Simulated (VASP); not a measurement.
# AlN (P2_1) in VASP: single point with HSE06

Aim: the single point of AlN with HSE06.

All numbers are computed with VASP 6.6.1; they aren't measurements. Logs are shortened: lines on timing, memory, paths and dates and some standing lists are left out, and cuts for length are marked.

## Step 1: The cell of the first run

It takes space group P2_1 (No. 4, monoclinic). The conventional cell has a = 3.028 Å, b = 4.979 Å, c = 3.108 Å, α = 90.00°, β = 117.46°, γ = 90.00°. Al (site symmetry 1) has 4 N at 1.88 to 1.90 Å within 2.5 Å. Within 2.5 Å of N (site symmetry 1) lie 4 Al at 1.88 to 1.90 Å.

## Step 2: Single point, HSE06 (shear xy strain -5.9%)

File POSCAR:

```
AlN
1.0
    3.1066937622     -0.0910261273      0.0000000000
   -1.6321778197      2.7359887834      0.0000000000
    0.0000000000      0.0000000000      4.9785915530
Al N
2 2
Direct
    0.3363827421      0.6667734083     -0.0033208822
    0.6636172579      0.3332265917      0.4966791178
    0.3432455175      0.6676180217      0.3783208822
    0.6567544825      0.3323819783      0.8783208822
```

File INCAR.step1:

```
SYSTEM = AlN
PREC = Accurate
ENCUT = 520
EDIFF = 1E-5
ISMEAR = 0
SIGMA = 0.01
LREAL = .False.
LASPH = .True.
NELM = 100
ALGO = Normal
ISIF = 2
LWAVE = .True.
GGA = PE
NBANDS = 16
KPAR = 4
```

File INCAR.step2:

```
SYSTEM = AlN
PREC = Accurate
ENCUT = 520
EDIFF = 1E-6
ISMEAR = 0
SIGMA = 0.01
LREAL = .False.
LASPH = .True.
NELM = 100
ALGO = Normal
ISIF = 2
LWAVE = .False.
LCHARG = .True.
GGA = PE
LHFCALC = .True.
HFSCREEN = 0.2079
PRECFOCK = Normal
LVHAR = .True.
ISTART = 1
NBANDS = 16
KPAR = 4
```

File KPOINTS:

```
regular mesh
0
Gamma
  6 6 4
  0 0 0
```

Potentials or basis: VASP PAW PBE potentials, release 64 (Al, N).

Run with:

```bash
cat potpaw_PBE.64/Al/POTCAR potpaw_PBE.64/N/POTCAR > POTCAR
cp INCAR.step1 INCAR
mpirun -np 4 vasp_std > vasp.out
cp INCAR.step2 INCAR
mpirun -np 4 vasp_std > vasp.out
```

OUTCAR:

```text
SYSTEM = AlN
   PREC = Accurate
   ENCUT = 520
   EDIFF = 1E-6
   ISMEAR = 0
   LREAL = .False.
   LASPH = .True.
   NELM = 100
   ISIF = 2
   GGA = PE
   LHFCALC = .True.
   HFSCREEN = 0.2079
   PRECFOCK = Normal
   ISTART = 1

 ion  position               nearest neighbor table
   1  0.336  0.667  0.997-   4 1.88   4 1.89   3 1.90   4 1.90   2 3.05   2 3.05   2 3.07   2 3.07
                             2 3.09   2 3.09
   2  0.664  0.333  0.497-   3 1.88   3 1.89   4 1.90   3 1.90   1 3.05   1 3.05   1 3.07   1 3.07
                             1 3.09   1 3.09
   3  0.343  0.668  0.378-   2 1.88   2 1.89   1 1.90   2 1.90
   4  0.657  0.332  0.878-   1 1.88   1 1.89   2 1.90   1 1.90

  LATTYP: Found a simple monoclinic cell.
 ALAT       =     3.0282048671
 B/A-ratio  =     1.6440735589
 C/A-ratio  =     1.0263595580
 COS(beta)  =    -0.4611376444

  Lattice vectors:

 A1 = (   1.4745159425,   2.6449626561,   0.0000000000)
 A2 = (   0.0000000000,   0.0000000000,  -4.9785915530)
 A3 = (  -3.1066937622,   0.0910261273,   0.0000000000)

Analysis of symmetry for initial positions (statically):
=====================================================================
 Subroutine PRICEL returns:
 Original cell was already a primitive cell.

 Routine SETGRP: Setting up the symmetry group for a
 simple monoclinic supercell.

 Subroutine GETGRP returns: Found  2 space group operations
 (whereof  1 operations were pure point group operations)
 out of a pool of  4 trial point group operations.

The static configuration has the point symmetry C_1 .
 The point group associated with its full space group is C_2 .

Analysis of symmetry for dynamics (positions and initial velocities):
=====================================================================
 Subroutine PRICEL returns:
 Original cell was already a primitive cell.

 Routine SETGRP: Setting up the symmetry group for a
 simple monoclinic supercell.

 Subroutine GETGRP returns: Found  2 space group operations
 (whereof  1 operations were pure point group operations)
 out of a pool of  4 trial point group operations.

The dynamic configuration has the point symmetry C_1 .
 The point group associated with its full space group is C_2 .

 Subroutine INISYM returns: Found  2 space group operations
 (whereof  1 operations are pure point group operations),
 and found     1 'primitive' translations

----------------------------------------------------------------------------------------

                                     Primitive cell

  volume of cell :      41.5778

  direct lattice vectors                    reciprocal lattice vectors
     3.106693762 -0.091026127  0.000000000     0.327611990  0.195439772  0.000000000
    -1.632177820  2.735988783  0.000000000     0.010899625  0.372000840  0.000000000
     0.000000000  0.000000000  4.978591553     0.000000000  0.000000000  0.200860020

  length of vectors
     3.108027009  3.185849817  4.978591553     0.381479122  0.372160485  0.200860020

  position of ions in fractional coordinates (direct lattice)
     0.336382742  0.666773408  0.996679118
     0.663617258  0.333226592  0.496679118
     0.343245518  0.667618022  0.378320882
     0.656754482  0.332381978  0.878320882

  ion indices of the primitive-cell ions
   primitive index   ion index
                 1           1
                 2           2
                 3           3
                 4           4

----------------------------------------------------------------------------------------

 KPOINTS: regular mesh

Automatic generation of k-mesh.
 Grid dimensions read from file:
 generate k-points for:    6    6    4

 Generating k-lattice:

  Cartesian coordinates                     Fractional coordinates (reciprocal lattice)
     0.054601998  0.032573295  0.000000000     0.166666667  0.000000000  0.000000000
     0.001816604  0.062000140  0.000000000     0.000000000  0.166666667  0.000000000
     0.000000000  0.000000000  0.050215005     0.000000000  0.000000000  0.250000000

  Length of vectors
     0.063579854  0.062026748  0.050215005

  Shift w.r.t. Gamma in fractional coordinates (k-lattice)
     0.000000000  0.000000000  0.000000000

 Subroutine IBZKPT returns following result:
 ===========================================

 Found     60 irreducible k-points:

 Following reciprocal coordinates:
            Coordinates               Weight
  0.000000  0.000000  0.000000      1.000000
  0.166667  0.000000  0.000000      2.000000
  0.333333  0.000000  0.000000      2.000000
  0.500000  0.000000  0.000000      1.000000
 -0.000000  0.166667  0.000000      2.000000
  0.166667  0.166667  0.000000      2.000000
[... 16 lines left out ...]
  0.333333  0.000000  0.250000      4.000000
  0.500000  0.000000  0.250000      2.000000
 [... further k-points ...]
   k-points           NKPTS =     60   k-points in BZ     NKDIM =    144   number of bands    NBANDS=     16
   number of dos      NEDOS =    301   number of ions     NIONS =      4
   total plane-waves  NPLWV =  23040
   dimension x,y,z NGX =    24 NGY =   24 NGZ =   40
   dimension x,y,z NGXF=    48 NGYF=   48 NGZF=   80
   ions per type =               2   2
   NGX,Y,Z   is equivalent  to a cutoff of  12.84, 12.52, 13.36 a.u.
   NGXF,Y,Z  is equivalent  to a cutoff of  25.67, 25.05, 26.71 a.u.
 SYSTEM =  AlN
   PREC   = accura    normal or accurate (medium, high low for compatibility)
   ISTART =      1    job   : 0-new  1-cont  2-samecut
   ICHARG =      0    charge: 1-file 2-atom 10-const
   ISPIN  =      1    spin polarized calculation?
   LNONCOLLINEAR =      F non collinear calculations
   LSORBIT =      F    spin-orbit coupling
   LASPH  =      T    aspherical Exc in radial PAW
   ENCUT  =  520.0 eV  38.22 Ry    6.18 a.u.   5.78  5.92  9.26*2*pi/ulx,y,z
   NELM   =    100;   NELMIN=  2; NELMDL=  0     # of ELM steps
   EDIFF  = 0.1E-05   stopping-criterion for ELM
   LREAL  =      F    real-space projection
   EDIFFG = 0.1E-04   stopping-criterion for IOM
   NSW    =      0    number of steps for IOM
   IBRION =     -1    ionic relax: 0-MD 1-quasi-New 2-CG
   NFREE  =      0    steps in history (QN), initial steepest desc. (CG)
   ISIF   =      2    stress and relaxation
   ISYM   =      3    0-nonsym 1-usesym 2-fastsym
   POTIM  = 0.5000    time-step for ionic-motion
   TEBEG  =    0.0;   TEEND  =   0.0 temperature during run
   PSTRESS=    0.0 pullay stress
   NELECT =      16.0000    total number of electrons
   NUPDOWN=      -1.0000    fix difference up-down
   EMIN   =  10.00;   EMAX   =-10.00  energy-range for DOS
   EFERMI =   0.00;   METHOD = LEGACY
   ISMEAR =     0;   SIGMA  =   0.01  broadening in eV -4-tet -1-fermi 0-gaus
   EFERMI_NEDOS =   21; number of points for ismear=-14 and -15
   IALGO  =     38    algorithm
   IMIX   =      1    mixing-type and parameters
     AMIX     =   0.40;   BMIX     =  1.00
     AMIX_MAG =   1.60;   BMIX_MAG =  1.00
  volume/ion in A,a.u.               =      10.39        70.15
  Fermi-wavevector in a.u.,A,eV,Ry     =   1.190770  2.250229 19.292146  1.417933
  Thomas-Fermi vector in A             =   2.326847
   LORBIT       =      0    0 simple, 1 ext, 2 COOP (PROOUT), +10 PAW based schemes
   GGA     = PE    functional components
   LHFCALC =     T    Hartree Fock is set to
   PRECFOCK=normal    Normal, Fast or Accurate (Low or Medium for compatibility)
   ENCUT4O =  -1.0   cutoff for four orbital integrals eV
   NKREDX  =     1    reduce k-point grid by
   NKREDY  =     1    reduce k-point grid by
   NKREDZ  =     1    reduce k-point grid by
   AEXX    =    0.2500 exact exchange contribution
   HFSCREEN=    0.2079 screening length (either q_TF or 0.3 A-1)
   HFSCREENC=   0.2079 screening length for correlation (either q_TF or 0.3 A-1)
   ENCUTFOCK=  -1.0 apply spherical cutoff to Coloumb kernel
   IVDW    =     0    specifies the selected vdW correction
   LEPSILON=     F    determine dielectric tensor
   LRPA    =     F    only Hartree local field effects (RPA)
 non-spin polarized calculation
 Gauss-broadening in eV      SIGMA  =   0.01
  energy-cutoff  :      520.00
  volume of cell :       41.58
 maximum number of plane-waves:      1134
  NGX = 18; NGY = 18; NGZ = 28

 number of electron      15.9999998 magnetization

 Free energy of the ion-electron system (eV)
  ---------------------------------------------------
  ext. energy  EPLUGINS =         0.00000000
  ---------------------------------------------------
  free energy    TOTEN  =       -34.83502835 eV

  energy without entropy =      -34.83502835  energy(sigma->0) =      -34.83502835

 E-fermi :   5.4316     XC(G=0):  -9.0135

 val. band max:        5.2871327469   @ k =   0.0000   0.0000   0.0000
 cond. band min:      10.8510332541   @ k =   0.0000   0.0000   0.0000
 fundamental gap:      5.5639005072
 Fermi energy:         5.4315832064

 k-point     1 :       0.0000    0.0000    0.0000
  band No.  band energies     occupation
      1     -11.4367      2.00000
      2      -9.1396      2.00000
      3      -1.2380      2.00000
      4       4.0759      2.00000
      5       4.6180      2.00000
      6       4.8862      2.00000
[... 8 lines left out ...]
     15      20.1463      0.00000
     16      20.6868      0.00000

 k-point     2 :       0.1667    0.0000    0.0000
  band No.  band energies     occupation
      1     -11.0406      2.00000
      2      -8.9157      2.00000
      3      -0.7564      2.00000
      4       3.0573      2.00000
      5       3.6118      2.00000
      6       3.8423      2.00000
[... 8 lines left out ...]
     15      19.3915      0.00000
     16      19.7523      0.00000

 k-point     3 :       0.3333    0.0000    0.0000
  band No.  band energies     occupation
      1     -10.0214      2.00000
      2      -8.5017      2.00000
      3       0.5479      2.00000
      4       0.5687      2.00000
      5       1.8151      2.00000
      6       2.9004      2.00000
[... 8 lines left out ...]
     15      19.4458      0.00000
     16      21.4553      0.00000
[... 362 lines left out ...]
 k-point    23 :       0.3333    0.0000    0.2500
  band No.  band energies     occupation
      1      -9.8279      2.00000
      2      -8.7587      2.00000
      3       0.0236      2.00000
      4       1.0136      2.00000
      5       2.1304      2.00000
      6       3.0871      2.00000
[... 8 lines left out ...]
     15      19.8712      0.00000
     16      21.0739      0.00000

 k-point    24 :       0.5000    0.0000    0.2500
  band No.  band energies     occupation
      1      -9.0871      2.00000
      2      -8.5633      2.00000
      3      -0.7756      2.00000
      4       0.1753      2.00000
      5       2.5577      2.00000
      6       2.7924      2.00000
[... 8 lines left out ...]
     15      19.9204      0.00000
     16      21.7964      0.00000

 [... further k-points ...]

------------------------ aborting loop because EDIFF is reached ----------------------------------------

  FORCE on cell =-STRESS in cart. coord.  units (eV):
  Direction    XX          YY          ZZ          XY          YZ          ZX
  --------------------------------------------------------------------------------------
  -------------------------------------------------------------------------------------
  Total       -0.3296468      0.0146731     -0.3061927      2.0421165      0.0000000      0.0000000
  in kB      -12.7027705      0.5654201    -11.7989775     78.6919065      0.0000000      0.0000000
  external PRESSURE =      -7.9787760 kB  Pullay stress =       0.0000000 kB

 VOLUME and BASIS-vectors are now :
 -----------------------------------------------------------------------------
  energy-cutoff  :      520.00
  volume of cell :       41.58
      direct lattice vectors                 reciprocal lattice vectors
     3.106693762 -0.091026127  0.000000000     0.327611990  0.195439772  0.000000000
    -1.632177820  2.735988783  0.000000000     0.010899625  0.372000840  0.000000000
     0.000000000  0.000000000  4.978591553     0.000000000  0.000000000  0.200860020

 POSITION                                       TOTAL-FORCE (eV/Angst)
 -----------------------------------------------------------------------------------
     -0.04325      1.79366      4.96206         0.000481      0.000981     -0.004315
      1.51777      0.85130      2.47276        -0.000481     -0.000981     -0.004315
     -0.02331      1.79535      1.88351         0.004150      0.001268      0.004315
      1.49783      0.84961      4.37280        -0.004150     -0.001268      0.004315
 -----------------------------------------------------------------------------------
    total drift:                                0.000000      0.000000     -0.000271

  FREE ENERGIE OF THE ION-ELECTRON SYSTEM (eV)
  ---------------------------------------------------
  free  energy   TOTEN  =       -34.8350283486 eV

  energy  without entropy=      -34.8350283486  energy(sigma->0) =      -34.83502835
```

It took 23 min on 4 MPI ranks of Oxide Virtual Turin-like, shared host; peak memory 0.26 GiB.

What came out:

```
Free energy            : -34.8350 eV
Pressure               : -0.8 GPa
Largest force          : 0.006 eV/Å
Band gap on the k mesh : 5.56 eV
```

Forces in eV/Å, atoms in the order of the input:
```
Al   0.000  0.001 -0.004
Al   0.000 -0.001 -0.004
N    0.004  0.001  0.004
N   -0.004 -0.001  0.004
```

Caveat: the cell differs from its parent crystal (shear xy strain -5.9%); the PAW data sets were made with another functional, which shifts forces and pressure a little.
